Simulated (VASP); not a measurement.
# WS2 in VASP: a series of runs

The runs below take WS2 through relaxation of cell and atoms, single point, with PBE, PBE+D3(BJ), PBE+D4, LDA.

Program: VASP 6.6.1. These are calculated values, not measurements. Logs are shortened: lines on timing, memory, paths and dates and some standing lists are left out, and cuts for length are marked.

## 1. The cell of the first run

The cell holds a slab with vacuum, 3 atoms: a = 3.184 Å, b = 3.184 Å, c = 16.951 Å, α = 90.00°, β = 90.00°, γ = 120.00°.

## 2. Relaxation of cell and atoms, PBE

The input, INCAR:

```
SYSTEM = WS2
PREC = Accurate
ENCUT = 600
EDIFF = 1E-7
ISMEAR = -1
SIGMA = 0.05
LREAL = .FALSE.
LASPH = .TRUE.
NELM = 80
ALGO = Normal
ISIF = 3
LWAVE = .FALSE.
LCHARG = .FALSE.
GGA = PE
IBRION = 2
NSW = 60
EDIFFG = -0.01
```

The input, KPOINTS:

```
Automatic mesh
0
G
  10 10 2
  0 0 0
```

The input, POSCAR:

```
WS2
1.0
    3.1835163552      0.0000000000      0.0000000000
   -1.5917581776      2.7570060369      0.0000000000
    0.0000000000      0.0000000000     16.9505778900
W S
1 2
Direct
    0.0000000000      0.0000000000      0.0000000000
    0.3333333333      0.6666666667      0.0920005100
    0.3333333333      0.6666666667      0.9079994900
```

Potentials or basis: VASP PAW PBE potentials, release 64 (W_sv, S).

On the command line:

```
> cat potpaw_PBE.64/W_sv/POTCAR potpaw_PBE.64/S/POTCAR > POTCAR
> mpirun -np 1 vasp_std > vasp.out
```

OUTCAR:

```text
SYSTEM = WS2
   PREC = Accurate
   ENCUT = 600
   EDIFF = 1E-7
   ISMEAR = -1
   LREAL = .FALSE.
   LASPH = .TRUE.
   NELM = 80
   ISIF = 3
   GGA = PE
   IBRION = 2
   NSW = 60
   EDIFFG = -0.01

 ion  position               nearest neighbor table
   1  0.000  0.000  0.000-   2 2.41   3 2.41   2 2.41   3 2.41   2 2.41   3 2.41
   2  0.333  0.667  0.092-   1 2.41   1 2.41   1 2.41
   3  0.333  0.667  0.908-   1 2.41   1 2.41   1 2.41

  LATTYP: Found a hexagonal cell.
 ALAT       =     3.1835163552
 C/A-ratio  =     5.3244827413

  Lattice vectors:

 A1 = (   3.1835163552,   0.0000000000,   0.0000000000)
 A2 = (  -1.5917581776,   2.7570060369,   0.0000000000)
 A3 = (   0.0000000000,   0.0000000000,  16.9505778900)

Analysis of symmetry for initial positions (statically):
=====================================================================
 Subroutine PRICEL returns:
 Original cell was already a primitive cell.

 Routine SETGRP: Setting up the symmetry group for a
 hexagonal supercell.

 Subroutine GETGRP returns: Found 12 space group operations
 (whereof 12 operations were pure point group operations)
 out of a pool of 24 trial point group operations.

The static configuration has the point symmetry D_3h.

Analysis of symmetry for dynamics (positions and initial velocities):
=====================================================================
 Subroutine PRICEL returns:
 Original cell was already a primitive cell.

 Routine SETGRP: Setting up the symmetry group for a
 hexagonal supercell.

 Subroutine GETGRP returns: Found 12 space group operations
 (whereof 12 operations were pure point group operations)
 out of a pool of 24 trial point group operations.

The dynamic configuration has the point symmetry D_3h.

 Subroutine INISYM returns: Found 12 space group operations
 (whereof 12 operations are pure point group operations),
 and found     1 'primitive' translations

----------------------------------------------------------------------------------------

                                     Primitive cell

  volume of cell :     148.7748

  direct lattice vectors                    reciprocal lattice vectors
     3.183516355  0.000000000  0.000000000     0.314118066  0.181356150  0.000000000
    -1.591758178  2.757006037  0.000000000     0.000000000  0.362712300  0.000000000
[... 90 lines left out ...]
   NSW    =     60    number of steps for IOM
   IBRION =      2    ionic relax: 0-MD 1-quasi-New 2-CG
   NFREE  =      1    steps in history (QN), initial steepest desc. (CG)
   ISIF   =      3    stress and relaxation
   ISYM   =      2    0-nonsym 1-usesym 2-fastsym
   POTIM  = 0.5000    time-step for ionic-motion
   TEBEG  =    0.0;   TEEND  =   0.0 temperature during run
   PSTRESS=    0.0 pullay stress
   NELECT =      26.0000    total number of electrons
   NUPDOWN=      -1.0000    fix difference up-down
   EMIN   =  10.00;   EMAX   =-10.00  energy-range for DOS
   EFERMI =   0.00;   METHOD = LEGACY
   ISMEAR =    -1;   SIGMA  =   0.05  broadening in eV -4-tet -1-fermi 0-gaus
   EFERMI_NEDOS =   21; number of points for ismear=-14 and -15
   IALGO  =     38    algorithm
   IMIX   =      4    mixing-type and parameters
     AMIX     =   0.40;   BMIX     =  1.00
     AMIX_MAG =   1.60;   BMIX_MAG =  1.00
  volume/ion in A,a.u.               =      49.59       334.66
  Fermi-wavevector in a.u.,A,eV,Ry     =   0.915285  1.729637 11.398226  0.837746
  Thomas-Fermi vector in A             =   2.040009
   LORBIT       =      0    0 simple, 1 ext, 2 COOP (PROOUT), +10 PAW based schemes
   GGA     = PE    functional components
   LHFCALC =     F    Hartree Fock is set to
   AEXX    =    0.0000 exact exchange contribution
   IVDW    =     0    specifies the selected vdW correction
   LEPSILON=     F    determine dielectric tensor
   LRPA    =     F    only Hartree local field effects (RPA)
 conjugate gradient relaxation of ions
 non-spin polarized calculation
  energy-cutoff  :      600.00
  volume of cell :      148.77
 maximum number of plane-waves:      5005
 NGX is ok and might be reduce to    28
   NGX = 13   NGY = 13   NGZ = 67

--------------------------------------- Ionic step        1  -------------------------------------------

 number of electron      25.9999999 magnetization

 Free energy of the ion-electron system (eV)
  ---------------------------------------------------
  ext. energy  EPLUGINS =         0.00000000
  ---------------------------------------------------
  free energy    TOTEN  =       -23.67211525 eV

  energy without entropy =      -23.67211525  energy(sigma->0) =      -23.67211525

------------------------ aborting loop because EDIFF is reached ----------------------------------------

  FORCE on cell =-STRESS in cart. coord.  units (eV):
  Direction    XX          YY          ZZ          XY          YZ          ZX
  --------------------------------------------------------------------------------------
  -------------------------------------------------------------------------------------
  Total        0.4171368      0.4171368      0.8068999      0.0000000     -0.0000000      0.0000000
  in kB        4.4922072      4.4922072      8.6896225      0.0000000     -0.0000000      0.0000000
  external PRESSURE =       5.8913456 kB  Pullay stress =       0.0000000 kB
[... 135 lines left out ...]
--------------------------------------- Ionic step        5  -------------------------------------------

 number of electron      26.0000000 magnetization

 Free energy of the ion-electron system (eV)
  ---------------------------------------------------
  ext. energy  EPLUGINS =         0.00000000
  ---------------------------------------------------
  free energy    TOTEN  =       -23.67563309 eV

  energy without entropy =      -23.67563309  energy(sigma->0) =      -23.67563309

 E-fermi :  -0.2651     XC(G=0):  -4.5292

 val. band max:       -1.2782913305   @ k =   0.0000   0.0000   0.5000
 cond. band min:       0.7753920531   @ k =   0.3000   0.3000   0.0000
 fundamental gap:      2.0536833836
 Fermi energy:        -0.2650698748

 k-point     1 :       0.0000    0.0000    0.0000
  band No.  band energies     occupation
      1     -75.2752      2.00000
      2     -39.5033      2.00000
      3     -39.3593      2.00000
      4     -39.3593      2.00000
      5     -15.9510      2.00000
      6     -14.3363      2.00000
[... 457 lines left out ...]
      4     -39.4436      2.00000
      5     -13.8630      2.00000
      6     -13.5854      2.00000
[... 9 lines left out ...]
     16       2.8318      0.00000
     17       3.2576      0.00000

 [... further k-points ...]
[... 5 lines left out ...]
  --------------------------------------------------------------------------------------
  -------------------------------------------------------------------------------------
  Total        0.0074233      0.0074233      0.0051531      0.0000000      0.0000000      0.0000000
  in kB        0.0793931      0.0793931      0.0551129      0.0000000      0.0000000      0.0000000
  external PRESSURE =       0.0712997 kB  Pullay stress =       0.0000000 kB
[... 18 lines left out ...]
  FREE ENERGIE OF THE ION-ELECTRON SYSTEM (eV)
  ---------------------------------------------------
  free  energy   TOTEN  =       -23.6756330853 eV

  energy  without entropy=      -23.6756330851  energy(sigma->0) =      -23.67563309

 reached required accuracy - stopping structural energy minimisation
```

Run time: 4.7 min. Hardware: 1 thread of Intel Xeon 6975P-C (Granite Rapids), shared host; peak memory 0.38 GiB.

Results:

* Free energy: -23.6756 eV
* Relaxed cell: a = 3.187 Å, b = 3.187 Å, c = 17.026 Å, α = 90.00°, β = 90.00°, γ = 120.00°
* Space group after relaxing (to 0.05 Å): P-6m2 (No. 187)
* Energy gained by relaxing: 1.2 meV/atom
* Ionic steps: 5
* Largest force after relaxing: 0.005 eV/Å
* Band gap on the k mesh: 2.05 eV, indirect (least direct gap 2.16 eV)

Forces in eV/Å, atoms in the order of the input:
```
W    0.000  0.000  0.000
S    0.000  0.000  0.005
S    0.000  0.000 -0.005
```

The path:
| step | energy change (eV) | largest force (eV/Å) | pressure (GPa) | volume (Å³) |
| --- | --- | --- | --- | --- |
| 1 | 0.0000 | 0.2617 | 0.59 | 148.77 |
| 2 | 0.0136 | 0.5114 | -1.33 | 152.73 |
| 3 | -0.0034 | 0.0127 | -0.04 | 149.98 |
| 4 | -0.0034 | 0.0176 | -0.02 | 149.96 |
| 5 | -0.0035 | 0.0048 | 0.01 | 149.80 |

Final structure:
```
CELL_PARAMETERS angstrom
3.18741 0.00000 0.00000
-1.59370 2.76038 0.00000
0.00000 0.00000 17.02630
ATOMIC_POSITIONS crystal
W 0.00000 0.00000 0.00000
S 0.33333 0.66667 0.09227
S 0.33333 0.66667 0.90773
```

Levels at points of the mesh, in eV from the valence-band top:
```
           k point  band 10  band 11  band 12  band 13  band 14  band 15  band 16  band 17
(0.00, 0.00, 0.00)    -2.06    -1.57    -1.57     0.00     2.92     2.92     3.06     3.06
(0.50, 0.00, 0.00)    -3.35    -2.09    -1.23    -0.88     2.88     3.33     4.09     4.74
(0.00, 0.00, 0.50)    -2.06    -1.57    -1.57     0.00     2.92     2.92     3.06     3.06
(0.50, 0.00, 0.50)    -3.35    -2.09    -1.23    -0.88     2.88     3.33     4.09     4.74
```

Caveat: spin-orbit coupling is left out, which moves the levels of the heavy elements.

## 3. Relaxation of cell and atoms, PBE+D3(BJ)

The input, INCAR:

```
SYSTEM = WS2
PREC = Accurate ; ENCUT = 600
EDIFF = 1E-6 ; ISMEAR = -1
SIGMA = 0.05 ; LREAL = .False.
LASPH = .True. ; NELM = 80
ALGO = Normal ; ISIF = 3
LWAVE = .False. ; LCHARG = .False.
GGA = PE ; IVDW = 12
IBRION = 2 ; NSW = 60
EDIFFG = -0.01
```

The input, KPOINTS:

```
regular mesh
0
Gamma
  10 10 2
  0 0 0
```

POSCAR is that of step 2.

Potentials or basis: VASP PAW PBE potentials, release 64 (W_sv, S).

On the command line:

```
> cat potpaw_PBE.64/W_sv/POTCAR potpaw_PBE.64/S/POTCAR > POTCAR
> mpirun -np 1 vasp_std > vasp.out
```

Wall time 3.3 min (1 thread of Intel Xeon 6975P-C (Granite Rapids), shared host); peak memory 0.4 GiB.

It converged, with:

```
Free energy                            : -24.5998 eV
Relaxed cell                           : a = 3.160 Å, b = 3.160 Å, c = 17.059 Å, α = 90.00°, β = 90.00°, γ = 120.00°
Space group after relaxing (to 0.05 Å) : P-6m2 (No. 187)
Energy gained by relaxing              : 2.3 meV/atom
Ionic steps                            : 4
Band gap on the k mesh                 : 2.22 eV, indirect (least direct gap 2.26 eV)
Dispersion energy per atom             : -0.311 eV
```

Step by step:
```tsv
step	energy change (eV)	largest force (eV/Å)	pressure (GPa)	volume (Å³)
1	0.0000	0.1631	-0.22	148.77
2	-0.0065	0.0365	0.02	147.27
3	-0.0068	0.0031	-0.02	147.52
4	-0.0068	0.0001	-0.02	147.55
```

Final structure:
```xyz
3
Lattice="3.1603 0.0000 0.0000 -1.5802 2.7369 0.0000 0.0000 0.0000 17.0586" Properties=species:S:1:pos:R:3 pbc="T T T"
W     0.0000    0.0000    0.0000
S     0.0000    1.8246    1.5759
S     0.0000    1.8246   15.4827
```

Levels at points of the mesh, in eV from the valence-band top:
| k point | band 9 | band 10 | band 11 | band 12 | band 13 | band 14 | band 15 | band 16 | band 17 |
| --- | --- | --- | --- | --- | --- | --- | --- | --- | --- |
| (0.00, 0.00, 0.00) | -2.67 | -2.06 | -1.43 | -1.43 | 0.00 | 3.07 | 3.07 | 3.20 | 3.20 |
| (0.50, 0.00, 0.00) | -4.33 | -3.26 | -2.08 | -1.08 | -0.82 | 3.09 | 3.50 | 4.20 | 4.89 |
| (0.00, 0.00, 0.50) | -2.67 | -2.06 | -1.43 | -1.43 | 0.00 | 3.07 | 3.07 | 3.20 | 3.20 |
| (0.50, 0.00, 0.50) | -4.33 | -3.26 | -2.08 | -1.08 | -0.82 | 3.09 | 3.50 | 4.20 | 4.89 |

Caveat: spin-orbit coupling is left out, which moves the levels of the heavy elements.

## 4. Relaxation of cell and atoms, PBE+D4

The input, INCAR:

```
PREC = Accurate
ENCUT = 600
EDIFF = 1E-6
ISMEAR = -1
SIGMA = 0.05
LREAL = F
LASPH = T
NELM = 80
ALGO = Normal
ISIF = 3
LWAVE = F
LCHARG = F
GGA = PE
IVDW = 13
IBRION = 2
NSW = 60
EDIFFG = -0.01
```

The input, KPOINTS:

```
regular mesh
0
Gamma
  10 10 2
```

POSCAR is that of step 3.

On the command line:

```
> cat potpaw_PBE.64/W_sv/POTCAR potpaw_PBE.64/S/POTCAR > POTCAR
> mpirun -np 1 vasp_std > vasp.out
```

Run time: 4.5 min. Hardware: 1 thread of Intel Xeon 6975P-C (Granite Rapids), shared host; peak memory 0.4 GiB.

It converged, with:

| Property | Result |
| --- | --- |
| Free energy | -24.7025 eV |
| Relaxed cell | a = 3.158 Å, b = 3.158 Å, c = 17.058 Å, α = 90.00°, β = 90.00°, γ = 120.00° |
| Space group after relaxing (to 0.05 Å) | P-6m2 (No. 187) |
| Energy gained by relaxing | 2.5 meV/atom |
| Ionic steps | 5 |
| Band gap on the k mesh | 2.23 eV, indirect (least direct gap 2.27 eV) |
| Dispersion energy per atom | -0.345 eV |

The path:
```csv
step,energy change (eV),largest force (eV/Å),pressure (GPa),volume (Å³)
1,0.0000,0.1325,-0.31,148.77
2,-0.0069,0.0280,0.22,146.70
3,-0.0073,0.0470,0.12,147.09
4,-0.0069,0.1061,-0.23,147.72
5,-0.0075,0.0011,0.01,147.29
```

Final structure:
```cif
data_structure
_symmetry_space_group_name_H-M 'P 1'
_symmetry_Int_Tables_number 1
_cell_length_a 3.1576
_cell_length_b 3.1576
_cell_length_c 17.0577
_cell_angle_alpha 90.000
_cell_angle_beta 90.000
_cell_angle_gamma 120.000
_cell_volume 147.29
loop_
_atom_site_label
_atom_site_type_symbol
_atom_site_fract_x
_atom_site_fract_y
_atom_site_fract_z
_atom_site_occupancy
W1 W 0.00000 0.00000 0.00000 1
S1 S 0.33333 0.66667 0.09235 1
S2 S 0.33333 0.66667 0.90765 1
```

Levels at points of the mesh, in eV from the valence-band top:
```csv
k point,band 9,band 10,band 11,band 12,band 13,band 14,band 15,band 16,band 17
"(0.00, 0.00, 0.00)",-2.67,-2.07,-1.42,-1.42,0.00,3.08,3.08,3.22,3.22
"(0.50, 0.00, 0.00)",-4.34,-3.26,-2.08,-1.08,-0.82,3.10,3.52,4.21,4.90
"(0.00, 0.00, 0.50)",-2.67,-2.07,-1.42,-1.42,0.00,3.08,3.08,3.22,3.22
"(0.50, 0.00, 0.50)",-4.34,-3.26,-2.08,-1.08,-0.82,3.10,3.52,4.21,4.90
```

Caveat: spin-orbit coupling is left out, which moves the levels of the heavy elements.

## 5. Single point, LDA (volume scaled by 0.94)

The input, INCAR:

```
PREC = Accurate
ENCUT = 520
EDIFF = 1E-6
ISMEAR = -1
SIGMA = 0.05
LREAL = F
LASPH = T
NELM = 60
ALGO = Normal
ISIF = 2
LWAVE = F
LCHARG = F
NBANDS = 20
```

The input, KPOINTS:

```
Automatic mesh
0
Gamma
  10 10 2
```

The input, POSCAR:

```
WS2
1.0
    3.1185283984      0.0000000000      0.0000000000
   -1.5592641992      2.7007248154      0.0000000000
    0.0000000000      0.0000000000     16.6045506357
W S
1 2
Direct
    0.0000000000      0.0000000000      0.0000000000
    0.3333333333      0.6666666667      0.0920005100
    0.3333333333      0.6666666667      0.9079994900
```

Potentials or basis: VASP PAW LDA potentials, release 64 (W_sv, S).

On the command line:

```
> cat potpaw_LDA.64/W_sv/POTCAR potpaw_LDA.64/S/POTCAR > POTCAR
> mpirun -np 1 vasp_std > vasp.out
```

Wall time 38 s (1 thread of Intel Xeon 6975P-C (Granite Rapids), shared host); peak memory 0.24 GiB.

Results (log left out):

| Item | Value |
| --- | --- |
| Free energy | -26.1213 eV |
| Largest force | 0.828 eV/Å |
| Band gap on the k mesh | 2.18 eV, indirect (least direct gap 2.33 eV) |

Forces on the atoms (eV/Å):
```
W    0.000  0.000  0.000
S    0.000  0.000  0.828
S    0.000  0.000 -0.828
```

Levels at points of the mesh, in eV from the valence-band top:
| k point | band 11 | band 12 | band 13 | band 14 | band 15 | band 16 |
| --- | --- | --- | --- | --- | --- | --- |
| (0.00, 0.00, 0.00) | -1.66 | -1.66 | 0.00 | 3.13 | 3.13 | 3.43 |
| (0.50, 0.00, 0.00) | -2.05 | -1.16 | -0.88 | 3.11 | 3.60 | 4.25 |
| (0.00, 0.00, 0.50) | -1.66 | -1.66 | 0.00 | 3.13 | 3.13 | 3.43 |
| (0.50, 0.00, 0.50) | -2.05 | -1.16 | -0.88 | 3.11 | 3.60 | 4.25 |

Caveat: the cell differs from its parent crystal (volume scaled by 0.94); spin-orbit coupling is left out, which moves the levels of the heavy elements.

## 6. Single point, LDA (volume scaled by 0.96)

The input, INCAR:

```
ALGO     = Normal         # electronic algorithm
EDIFF    = 1E-6           # SCF threshold, eV
ENCUT    = 520            # plane-wave cutoff, eV
GGA      = CA             # functional
ISIF     = 2              # what is computed and relaxed
ISMEAR   = -1             # smearing method
LASPH    = T              # aspherical terms in the spheres
LCHARG   = F              # write CHGCAR
LREAL    = F              # projectors in reciprocal space
LWAVE    = F              # write WAVECAR
NBANDS   = 20             # bands
NELM     = 80             # most SCF steps
PREC     = Accurate       # precision mode
SIGMA    = 0.05           # smearing width, eV
```

The input, KPOINTS:

```
k-points
0
Gamma
  10 10 2
```

The input, POSCAR:

```
WS2
1.0
    3.1404905896      0.0000000000      0.0000000000
   -1.5702452948      2.7197446309      0.0000000000
    0.0000000000      0.0000000000     16.7214879437
W S
1 2
Direct
    0.0000000000      0.0000000000      0.0000000000
    0.3333333333      0.6666666667      0.0920005100
    0.3333333333      0.6666666667      0.9079994900
```

Potentials or basis: VASP PAW LDA potentials, release 64 (W_sv, S).

On the command line:

```
> cat potpaw_LDA.64/W_sv/POTCAR potpaw_LDA.64/S/POTCAR > POTCAR
> mpirun -np 1 vasp_std > vasp.out
```

Run time: 38 s. Hardware: 1 thread of Intel Xeon 6975P-C (Granite Rapids), shared host; peak memory 0.24 GiB.

Results (log left out):

```yaml
Free_energy: -26.1442 eV
Largest_force: 0.401 eV/Å
Band_gap_on_the_k_mesh: 2.11 eV, indirect (least direct gap 2.27 eV)
```

Forces in eV/Å, atoms in the order of the input:
```
W    0.000  0.000  0.000
S    0.000  0.000  0.401
S    0.000  0.000 -0.401
```

Levels at points of the mesh, in eV from the valence-band top:
```
           k point  band 11  band 12  band 13  band 14  band 15  band 16
(0.00, 0.00, 0.00)    -1.65    -1.65     0.00     3.05     3.05     3.32
(0.50, 0.00, 0.00)    -2.05    -1.19    -0.88     3.01     3.49     4.18
(0.00, 0.00, 0.50)    -1.65    -1.65     0.00     3.05     3.05     3.32
(0.50, 0.00, 0.50)    -2.05    -1.19    -0.88     3.01     3.49     4.18
```

Caveat: the cell differs from its parent crystal (volume scaled by 0.96); spin-orbit coupling is left out, which moves the levels of the heavy elements.

## 7. The runs side by side

| task | level | potentials or basis | cell | cutoff (eV) | gap on the mesh (eV) | relaxed volume (Å³/atom) | largest force (eV/Å) |
| --- | --- | --- | --- | --- | --- | --- | --- |
| relaxation of cell and atoms | PBE | VASP PAW PBE potentials, release 64 (W_sv, S) | relaxed from a = 3.184, b = 3.184, c = 16.951 Å, angles 90.0, 90.0, 120.0°, 3 atoms | 600 | 2.05 | 49.93 | - |
| relaxation of cell and atoms | PBE+D3(BJ) | VASP PAW PBE potentials, release 64 (W_sv, S) | relaxed from a = 3.184, b = 3.184, c = 16.951 Å, angles 90.0, 90.0, 120.0°, 3 atoms | 600 | 2.22 | 49.18 | - |
| relaxation of cell and atoms | PBE+D4 | VASP PAW PBE potentials, release 64 (W_sv, S) | relaxed from a = 3.184, b = 3.184, c = 16.951 Å, angles 90.0, 90.0, 120.0°, 3 atoms | 600 | 2.23 | 49.10 | - |
| single point | LDA | VASP PAW LDA potentials, release 64 (W_sv, S) | a = 3.119, b = 3.119, c = 16.605 Å, angles 90.0, 90.0, 120.0°, 3 atoms | 520 | 2.18 | - | 0.83 |
| single point | LDA | VASP PAW LDA potentials, release 64 (W_sv, S) | a = 3.140, b = 3.140, c = 16.721 Å, angles 90.0, 90.0, 120.0°, 3 atoms | 520 | 2.11 | - | 0.40 |

Alike in all rows: no spin polarisation; k mesh 10 × 10 × 2; smearing fermi-dirac 0.05 eV.

Caveats: spin-orbit coupling is left out, which moves the levels of the heavy elements.

Absolute energies hang on the potentials; compare differences alone.
